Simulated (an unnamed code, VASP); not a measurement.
ZnCl3 in VASP and in the unnamed code

```
Zn Cl
1.0
     4.56314    0.00000    0.00000
    -2.28157    3.95180    0.00000
     0.00000    0.00000   12.72447
Zn Cl
2 6
Direct
  0.33333 0.66667 0.25000
  0.66667 0.33333 0.75000
  0.00000 0.00000 0.25000
  0.00000 0.00000 0.75000
  0.33333 0.66667 0.42228
  0.66667 0.33333 0.92228
  0.33333 0.66667 0.07772
  0.66667 0.33333 0.57772
```

Change from the starting cell: species swapped into the LaF3 type (P6_3/mmc, No. 194).

Alike in both runs: functional PBE; k mesh 6 × 6 × 2; occupations gaussian, width 0.1 eV; no spin polarisation.

The unnamed code relaxed the structure, and its values are those at the end. VASP's run is a single point on that final structure, the one shown.

|  | VASP | unnamed code |
| --- | --- | --- |
| version | VASP 6.6.1 | unnamed code |
| potentials or method | VASP PAW PBE potentials, release 64 (Zn, Cl) | scalar-relativistic, plane waves, PAW |
| plane-wave cutoff (eV) | 520 | 420 |
| valence electrons in the cell | 66 | 66 |

```tsv
	VASP	unnamed code	unnamed code less VASP
gap on the k mesh at the Fermi level (eV)	none	none	-
pressure (GPa)	0.0	0.0	-0.01
rms of the force components (eV/Å)	0.004	0.006	+0.0018
```

A gap of «none» marks a metal or a gap that the smearing closes.

How long it took:

- unnamed code: 108 s of wall time on 1 thread of an Arm Neoverse V2, started by `dft run input.yaml --threads 1 --pin off --max-ram 2560MiB --backend cpu --events-out ev --progress --plain --runs-dir out`.

Each time is that of a single run on a shared host, so it is rough. The unnamed code's time covers its whole relaxation, of 17 steps. The unnamed code was a development build.
